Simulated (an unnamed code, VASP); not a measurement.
## Two plane-wave programs on InGaAsP

```xyz
8
Lattice="4.0587 -4.0587 0.0000 4.0629 4.0629 0.0000 0.0000 0.0000 5.8033" Properties=species:S:1:pos:R:3 pbc="T T T"
In   -0.0272   -0.0272    2.9016
In    4.0880    0.0293    2.9016
Ga    2.0747    2.0747    0.0000
Ga    1.9861   -2.0726    0.0000
As    2.0304    0.0011    4.4774
As    4.0598   -2.0283    1.3259
P     6.0912    0.0032    4.4671
P     4.0619    2.0325    1.3362
```

Alike in both runs: functional PBEsol; k mesh 6 × 6 × 6; occupations gaussian, width 0.1 eV; no spin polarisation.

The unnamed code relaxed the structure, and its values are those at the end. VASP's run is a single point on that final structure, the one shown.

```csv
,VASP,unnamed code
version,VASP 6.6.1,unnamed code
potentials or method,"VASP PAW PBE potentials, release 64 (In_d, Ga_d, As, P), cutoff 520 eV","scalar-relativistic, plane waves, PAW"
valence electrons in the cell,72,92
```

The unnamed code gave:

```
gap on the k mesh at the Fermi level (eV) : 0.33
least direct gap on the mesh (eV)         : 0.33
pressure (GPa)                            : 0.0
rms of the force components (eV/Å)        : 0.004
```

**Question.** Estimate VASP's values.

**Answer.** gap on the k mesh at the Fermi level (eV): 0.34; least direct gap on the mesh (eV): 0.34; pressure (GPa): 0.1; rms of the force components (eV/Å): 0.006.

VASP's potentials were made for PBE, not for PBEsol. With one functional, cell and mesh, what is left measures potentials, basis and numerics. VASP's potentials hold 72 valence electrons a cell and the unnamed code's 92, so a difference there can come from the potentials and not from the codes.

Time and hardware:

- unnamed code: 7.9 min of wall time on 1 thread of an Arm Neoverse V1, started by `dft run input.yaml --threads 1 --pin off --max-ram 2560MiB --backend cpu --events-out ev --progress --plain --runs-dir out`.

Each run was timed once on a shared host, so it is rough. The unnamed code's time covers its whole relaxation, of 6 steps. The unnamed code was a development build. These times show the scale of the cost.
